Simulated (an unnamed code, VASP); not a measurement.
Two plane-wave programs on SbAs2

```
CELL_PARAMETERS angstrom
3.73071 0.00000 0.00000
0.00000 3.73071 0.00000
0.00000 0.00000 28.85676
ATOMIC_POSITIONS crystal
Sb 0.00000 0.00000 0.29456
As 0.00000 0.50000 0.23217
As 0.50000 0.00000 0.35694
```

Change from the starting cell: species swapped into a sheet of the CuS2 type.

Alike in both runs: functional PBE; k mesh 4 × 4 × 1; occupations gaussian, width 0.1 eV; no spin polarisation.

The unnamed code relaxed the structure, and its values are those at the end. VASP's run is a single point on that final structure, the one shown.

```csv
,VASP,unnamed code
version,VASP 6.6.1,unnamed code
potentials or method,"VASP PAW PBE potentials, release 64 (Sb, As)","scalar-relativistic, plane waves, PAW"
plane-wave cutoff (eV),520,420
valence electrons in the cell,15,45
```

The unnamed code gave:

* gap on the k mesh at the Fermi level (eV): none
* rms of the force components (eV/Å): 0.010

Q: Which values does VASP return?

A: gap on the k mesh at the Fermi level (eV): none; rms of the force components (eV/Å): 0.033.

A gap of «none» marks a metal or a gap that the smearing closes. VASP's potentials hold 15 valence electrons a cell and the unnamed code's 45, so a difference there can come from the potentials and not from the codes. The unnamed code's warnings: slab cell height set.

The k mesh is coarse, so the values compare programs but aren't converged. Spin-orbit coupling is off throughout.

Run times:

|  | unnamed code | VASP |
| --- | --- | --- |
| wall time | 72 s | not given |
| run on | 1 thread | 1 core |
| processor | Arm Neoverse V2 | Intel Xeon 6975P-C (Granite Rapids) |
| launch command | `dft run input.yaml --threads 1 --pin off --max-ram 2048MiB --backend cpu --events-out ev --progress --plain --runs-dir out` | `mpirun -np 1 vasp_std > vasp.out` |

Each run was timed once on a shared host, so it is rough. The unnamed code's time covers its whole relaxation, of 9 steps. The unnamed code was a development build.
